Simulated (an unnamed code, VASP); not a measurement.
# Two plane-wave programs on TaO

```
Ta O
1.0
     2.11002   -2.11003    0.00000
     2.11002    2.11003    0.00000
     0.00000    0.00000    2.88847
Ta O
1 1
Direct
  0.50000 0.50000 0.25000
  0.00000 0.00000 0.25000
```

Alike in both runs: functional PBE; k mesh 6 × 6 × 6; occupations gaussian, width 0.1 eV; no spin polarisation.

The unnamed code relaxed the structure, and its values are those at the end. VASP's run is a single point on that final structure, the one shown.

|  | VASP | unnamed code |
| --- | --- | --- |
| version | VASP 6.6.1 | unnamed code |
| potentials or method | VASP PAW PBE potentials, release 64 (Ta_sv_GW, O), cutoff 600 eV | scalar-relativistic, plane waves, PAW |
| valence electrons in the cell | 19 | 19 |

VASP gave:

- gap on the k mesh at the Fermi level (eV): none
- pressure (GPa): -0.2

Problem. Which values does the unnamed code return?

Solution. gap on the k mesh at the Fermi level (eV): none; pressure (GPa): 0.0.

A gap of «none» marks a metal or a gap that the smearing closes. With one functional, cell and mesh, what is left measures potentials, basis and numerics.

The k mesh is coarse, so the values compare programs but aren't converged. Neither program's run includes spin-orbit coupling.

Run times:

- unnamed code: 48 s of wall time on 1 thread of an Intel Xeon at 2.5 GHz (Skylake/Cascade Lake), started by `dft run input.yaml --threads 1 --pin off --max-ram 2560MiB --backend cpu --events-out ev --progress --plain --runs-dir out`.

Each time is that of a single run on a shared host, so it is rough. The unnamed code's time covers its whole relaxation, of 10 steps. The unnamed code was a development build. These times show the scale of the cost.
